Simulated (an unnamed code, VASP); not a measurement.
**Two plane-wave programs on Na4AlO**

The input INCAR:

```
SYSTEM = Na4AlO
  PREC = Accurate
  ENCUT = 600
  EDIFF = 1E-6
  ISMEAR = 0
  SIGMA = 0.1
  LREAL = .FALSE.
  LASPH = .TRUE.
  NELM = 80
  ALGO = Fast
  ISIF = 3
  LWAVE = .FALSE.
  LCHARG = .FALSE.
  GGA = PE
  IBRION = 2
  NSW = 100
  EDIFFG = -0.01
```

File KPOINTS:

```
regular mesh
0
G
  6 6 4
  0 0 0
```

File POSCAR:

```
Na4AlO
1.0
    6.2139784235      0.0000000000      0.0000000000
    0.0000000000      6.2139784235      0.0000000000
    0.0000000000      0.0000000000      7.5233983888
Na Al O
8 2 2
Direct
    0.5000000000      0.5000000000      0.3021122358
    0.5000000000      0.5000000000      0.6978877642
    0.0000000000      0.0000000000      0.6978877642
    0.0000000000      0.0000000000      0.3021122358
    0.8005328371      0.3005328371      0.0000000000
    0.1994671629      0.6994671629      0.0000000000
    0.3005328371      0.1994671629      0.0000000000
    0.6994671629      0.8005328371      0.0000000000
    0.0000000000      0.5000000000      0.5000000000
    0.5000000000      0.0000000000      0.5000000000
    0.5000000000      0.5000000000      0.0000000000
    0.0000000000      0.0000000000      0.0000000000
```

Input for the unnamed code:

```yaml
crystal:
  lattice:
    - [6.2139784235, 0.0, 0.0]
    - [0.0, 6.2139784235, 0.0]
    - [0.0, 0.0, 7.5233983888]
  atoms:
    - { symbol: Na, position: [0.5, 0.5, 0.3021122358] }
    - { symbol: Na, position: [0.5, 0.5, 0.6978877642] }
    - { symbol: Na, position: [0.0, 0.0, 0.6978877642] }
    - { symbol: Na, position: [0.0, 0.0, 0.3021122358] }
    - { symbol: Na, position: [0.8005328371, 0.3005328371, 0.0] }
    - { symbol: Na, position: [0.1994671629, 0.6994671629, 0.0] }
    - { symbol: Na, position: [0.3005328371, 0.1994671629, 0.0] }
    - { symbol: Na, position: [0.6994671629, 0.8005328371, 0.0] }
    - { symbol: Al, position: [0.0, 0.5, 0.5] }
    - { symbol: Al, position: [0.5, 0.0, 0.5] }
    - { symbol: O, position: [0.5, 0.5, 0.0] }
    - { symbol: O, position: [0.0, 0.0, 0.0] }
basis:
  ecutwfc: 420
kpoints:
  mp_grid: { grid: [6, 6, 4] }
hamiltonian:
  xc: pbe
scf:
  occupations: { method: gaussian, width: 0.1 }
output:
  forces: true
  stress: true
  eigenvalues: true
relax:
  adjacent_minimum: "off"
  f_tol: 0.01
  max_steps: 80
  cell: { stress_tol: 0.05 }
```

Alike in both runs: task relaxation of cell and atoms; functional PBE; k mesh 6 × 6 × 4; occupations gaussian, width 0.1 eV; no spin polarisation.

```csv
,VASP,unnamed code
version,VASP 6.6.1,unnamed code
potentials or method,"VASP PAW PBE potentials, release 64 (Na_pv, Al, O)","scalar-relativistic, plane waves, PAW"
plane-wave cutoff (eV),600,420
valence electrons in the cell,74,90
```

```tsv
	VASP	unnamed code	unnamed code less VASP
gap on the k mesh at the Fermi level, each at its own relaxed structure (eV)	none	none	-
relaxed volume (Å³/atom)	24.26	24.24	-0.023
relaxed length of the cell vector where the two differ most in proportion (Å)	6.145	6.143	-0.0026
```

A gap of «none» marks a metal or a gap that the smearing closes. VASP's potentials hold 74 valence electrons a cell and the unnamed code's 90, so a difference there can come from the potentials and not from the codes.

Cost of the runs:

|  | unnamed code | VASP |
| --- | --- | --- |
| wall time | 227 s | not given |
| run on | 1 thread | 1 core |
| processor | Intel Xeon at 2.7 GHz | virtual AMD Turin |
| launch command | `dft run input.yaml --threads 1 --pin off --max-ram 2560MiB --backend cpu --events-out ev --progress --plain --runs-dir out` | `mpirun -np 1 vasp_std > vasp.out` |

Each run was timed once on a host shared with other jobs, which can slow it. The unnamed code's time covers its whole relaxation, of 5 steps. The unnamed code was a development build. These times show the scale of the cost.
